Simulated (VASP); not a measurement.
# Ho4S (Pm-3m) in VASP: further runs

The runs below take Ho4S through single point, relaxation of cell and atoms, with PBE.

All numbers are computed with VASP 6.6.1; they aren't measurements. Logs are shortened: lines on timing, memory, paths and dates and some standing lists are left out, and cuts for length are marked.

**1. The cell of the first run**

The structure is cubic, space group Pm-3m (No. 221). The conventional cell has a = 5.439 Å, b = 5.439 Å, c = 5.439 Å, α = 90.00°, β = 90.00°, γ = 90.00°. Ho (site symmetry 4/mmm) has 2 Ho at 2.72 Å within 3.6 Å. Within 3.6 Å of Ho (site symmetry m-3m) lie 6 Ho at 2.72 Å. Within 5.0 Å of S (site symmetry m-3m) lie 20 Ho at 3.85 to 4.71 Å.

The cell was generated, and may not be a known phase.

**2. Single point, PBE**

INCAR

```
ALGO = Normal
EDIFF = 1E-6
ENCUT = 500
GGA = PE
GGA_COMPAT = False
ISIF = 2
ISMEAR = 0
LASPH = True
LCHARG = False
LMAXMIX = 6
LREAL = False
LWAVE = False
NBANDS = 29
NELM = 200
PREC = Accurate
SIGMA = 0.2
```

KPOINTS

```
k-points
0
Gamma
  3 3 3
```

POSCAR

```
Ho4S
1.0
    5.4386379383      0.0000000000      0.0000000000
    0.0000000000      5.4386379383      0.0000000000
    0.0000000000      0.0000000000      5.4386379383
Ho S
4 1
Direct
    0.0000000000      0.5000000000      0.5000000000
    0.5000000000      0.0000000000      0.5000000000
    0.5000000000      0.5000000000      0.0000000000
    0.5000000000      0.5000000000      0.5000000000
    0.0000000000      0.0000000000      0.0000000000
```

Potentials or basis: VASP PAW PBE potentials, release 64 (Ho_3, S), 4f in core.

Command:

```
$ cat potpaw_PBE.64/Ho_3/POTCAR potpaw_PBE.64/S/POTCAR > POTCAR
$ mpirun -np 1 vasp_std > vasp.out
```

OUTCAR:

```text
EDIFF = 1E-6
   ENCUT = 500
   GGA = PE
   ISIF = 2
   ISMEAR = 0
   LASPH = True
   LREAL = False
   NELM = 200
   PREC = Accurate

 ion  position               nearest neighbor table
   1  0.000  0.500  0.500-   4 2.72   4 2.72
   2  0.500  0.000  0.500-   4 2.72   4 2.72
   3  0.500  0.500  0.000-   4 2.72   4 2.72
   4  0.500  0.500  0.500-   1 2.72   2 2.72   3 2.72   3 2.72   2 2.72   1 2.72
   5  0.000  0.000  0.000-

  LATTYP: Found a simple cubic cell.
 ALAT       =     5.4386379383

  Lattice vectors:

 A1 = (   5.4386379383,   0.0000000000,   0.0000000000)
 A2 = (   0.0000000000,   5.4386379383,   0.0000000000)
 A3 = (   0.0000000000,   0.0000000000,   5.4386379383)

Analysis of symmetry for initial positions (statically):
=====================================================================
 Subroutine PRICEL returns:
 Original cell was already a primitive cell.

 Routine SETGRP: Setting up the symmetry group for a
 simple cubic supercell.

 Subroutine GETGRP returns: Found 48 space group operations
 (whereof 48 operations were pure point group operations)
 out of a pool of 48 trial point group operations.

The static configuration has the point symmetry O_h .

Analysis of symmetry for dynamics (positions and initial velocities):
=====================================================================
 Subroutine PRICEL returns:
 Original cell was already a primitive cell.

 Routine SETGRP: Setting up the symmetry group for a
 simple cubic supercell.

 Subroutine GETGRP returns: Found 48 space group operations
 (whereof 48 operations were pure point group operations)
 out of a pool of 48 trial point group operations.

The dynamic configuration has the point symmetry O_h .

 Subroutine INISYM returns: Found 48 space group operations
 (whereof 48 operations are pure point group operations),
 and found     1 'primitive' translations

----------------------------------------------------------------------------------------

                                     Primitive cell

  volume of cell :     160.8683

[... 67 lines left out ...]
   ISPIN  =      1    spin polarized calculation?
   LNONCOLLINEAR =      F non collinear calculations
   LSORBIT =      F    spin-orbit coupling
   LASPH  =      T    aspherical Exc in radial PAW
   ENCUT  =  500.0 eV  36.75 Ry    6.06 a.u.   9.92  9.92  9.92*2*pi/ulx,y,z
   NELM   =    200;   NELMIN=  2; NELMDL= -5     # of ELM steps
   EDIFF  = 0.1E-05   stopping-criterion for ELM
   LREAL  =      F    real-space projection
   EDIFFG = 0.1E-04   stopping-criterion for IOM
   NSW    =      0    number of steps for IOM
   IBRION =     -1    ionic relax: 0-MD 1-quasi-New 2-CG
   NFREE  =      0    steps in history (QN), initial steepest desc. (CG)
   ISIF   =      2    stress and relaxation
   ISYM   =      2    0-nonsym 1-usesym 2-fastsym
   POTIM  = 0.5000    time-step for ionic-motion
   TEBEG  =    0.0;   TEEND  =   0.0 temperature during run
   PSTRESS=    0.0 pullay stress
   NELECT =      42.0000    total number of electrons
   NUPDOWN=      -1.0000    fix difference up-down
   EMIN   =  10.00;   EMAX   =-10.00  energy-range for DOS
   EFERMI =   0.00;   METHOD = LEGACY
   ISMEAR =     0;   SIGMA  =   0.20  broadening in eV -4-tet -1-fermi 0-gaus
   EFERMI_NEDOS =   21; number of points for ismear=-14 and -15
   IALGO  =     38    algorithm
   IMIX   =      4    mixing-type and parameters
     AMIX     =   0.40;   BMIX     =  1.00
     AMIX_MAG =   1.60;   BMIX_MAG =  1.00
  volume/ion in A,a.u.               =      32.17       217.12
  Fermi-wavevector in a.u.,A,eV,Ry     =   1.046328  1.977273 14.895685  1.094802
  Thomas-Fermi vector in A             =   2.181161
   LORBIT       =      0    0 simple, 1 ext, 2 COOP (PROOUT), +10 PAW based schemes
   GGA     = PE    functional components
   LHFCALC =     F    Hartree Fock is set to
   AEXX    =    0.0000 exact exchange contribution
   IVDW    =     0    specifies the selected vdW correction
   LEPSILON=     F    determine dielectric tensor
   LRPA    =     F    only Hartree local field effects (RPA)
 non-spin polarized calculation
 Gauss-broadening in eV      SIGMA  =   0.20
  energy-cutoff  :      500.00
  volume of cell :      160.87
 maximum number of plane-waves:      4108
 NGX is ok and might be reduce to    40
   NGX = 19   NGY = 19   NGZ = 19

 number of electron      42.0000002 magnetization

 Free energy of the ion-electron system (eV)
  ---------------------------------------------------
  ext. energy  EPLUGINS =         0.00000000
  ---------------------------------------------------
  free energy    TOTEN  =       -17.85059631 eV

  energy without entropy =      -17.83583192  energy(sigma->0) =      -17.84321412

 E-fermi :   2.4597     XC(G=0):  -9.1517

 val. band max:        2.0535612675   @ k =   0.3333   0.3333   0.0000
 cond. band min:       2.5062868753   @ k =   0.0000   0.0000   0.0000
 fundamental gap:      0.4527256078
 Fermi energy:         2.4596747840

 k-point     1 :       0.0000    0.0000    0.0000
  band No.  band energies     occupation
      1     -22.9741      2.00000
      2     -22.9741      2.00000
      3     -22.9741      2.00000
      4     -22.0590      2.00000
      5     -22.0590      2.00000
      6     -22.0590      2.00000
[... 117 lines left out ...]
     28       4.2276      0.00000
     29       4.6422      0.00000

------------------------ aborting loop because EDIFF is reached ----------------------------------------

  FORCE on cell =-STRESS in cart. coord.  units (eV):
  Direction    XX          YY          ZZ          XY          YZ          ZX
  --------------------------------------------------------------------------------------
  -------------------------------------------------------------------------------------
  Total        1.2292979      1.2292979      1.2292979     -0.0000000     -0.0000000      0.0000000
  in kB       12.2432659     12.2432659     12.2432659     -0.0000000     -0.0000000      0.0000000
  external PRESSURE =      12.2432659 kB  Pullay stress =       0.0000000 kB

 VOLUME and BASIS-vectors are now :
 -----------------------------------------------------------------------------
  energy-cutoff  :      500.00
  volume of cell :      160.87
      direct lattice vectors                 reciprocal lattice vectors
     5.438637938  0.000000000  0.000000000     0.183869566  0.000000000  0.000000000
     0.000000000  5.438637938  0.000000000     0.000000000  0.183869566  0.000000000
     0.000000000  0.000000000  5.438637938     0.000000000  0.000000000  0.183869566

 POSITION                                       TOTAL-FORCE (eV/Angst)
 -----------------------------------------------------------------------------------
      0.00000      2.71932      2.71932         0.000000      0.000000      0.000000
      2.71932      0.00000      2.71932         0.000000      0.000000      0.000000
      2.71932      2.71932      0.00000         0.000000      0.000000      0.000000
      2.71932      2.71932      2.71932         0.000000      0.000000      0.000000
      0.00000      0.00000      0.00000         0.000000      0.000000      0.000000
 -----------------------------------------------------------------------------------
    total drift:                               -0.000000     -0.000000     -0.000000

  FREE ENERGIE OF THE ION-ELECTRON SYSTEM (eV)
  ---------------------------------------------------
  free  energy   TOTEN  =       -17.8505963123 eV

  energy  without entropy=      -17.8358319219  energy(sigma->0) =      -17.84321412
```

OSZICAR:

```text
N       E                     dE             d eps       ncg     rms          rms(c)
DAV:   1     0.341354443498E+03    0.34135E+03   -0.17124E+04   256   0.127E+03
DAV:   2     0.183297226653E+02   -0.32302E+03   -0.31568E+03   348   0.663E+02
DAV:   3    -0.161152104088E+02   -0.34445E+02   -0.31532E+02   364   0.161E+02
DAV:   4    -0.209217390653E+02   -0.48065E+01   -0.45560E+01   416   0.443E+01
DAV:   5    -0.211735721375E+02   -0.25183E+00   -0.24629E+00   392   0.942E+00    0.312E+01
DAV:   6    -0.178348897859E+02    0.33387E+01   -0.18722E+01   408   0.296E+01    0.162E+01
DAV:   7    -0.178694528859E+02   -0.34563E-01   -0.15982E+00   392   0.764E+00    0.772E+00
DAV:   8    -0.178453401426E+02    0.24113E-01   -0.16190E-01   416   0.429E+00    0.140E+00
DAV:   9    -0.178502270244E+02   -0.48869E-02   -0.40214E-02   368   0.118E+00    0.513E-01
DAV:  10    -0.178505121557E+02   -0.28513E-03   -0.40008E-03   400   0.571E-01    0.210E-01
DAV:  11    -0.178505951899E+02   -0.83034E-04   -0.62607E-04   376   0.153E-01    0.452E-02
DAV:  12    -0.178505938726E+02    0.13173E-05   -0.93774E-05   384   0.811E-02    0.214E-02
DAV:  13    -0.178505958270E+02   -0.19544E-05   -0.30516E-05   360   0.416E-02    0.927E-03
DAV:  14    -0.178505963123E+02   -0.48524E-06   -0.22413E-06   280   0.131E-02
   1 F= -.17850596E+02 E0= -.17843214E+02  d E =-.147644E-01
```

It took 30 s on 1 thread of Intel Xeon Platinum 8175M at 2.50GHz (Skylake/Cascade Lake), shared host; peak memory 0.23 GiB.

What came out:

| Property | Result |
| --- | --- |
| Free energy | -17.8506 eV |
| Pressure | 1.2 GPa |
| Band gap on the k mesh | zero (bands 21 and 22 overlap by 1.57 eV) |

Caveat: the k points lie up to 0.39 Å⁻¹ apart, too coarse for converged energies and pressures of a metal; spin-orbit coupling is left out, which moves the levels of the heavy elements; the 4f electrons are frozen in the core, so they carry no moment and show no levels; the run has no spin polarisation. Spin polarisation is off, so any magnetic state and its effect on volume and gap are missing.

(Continued in part 2 of 2.)

The gap in the log of VASP goes by the Fermi energy; the results here count the filled bands.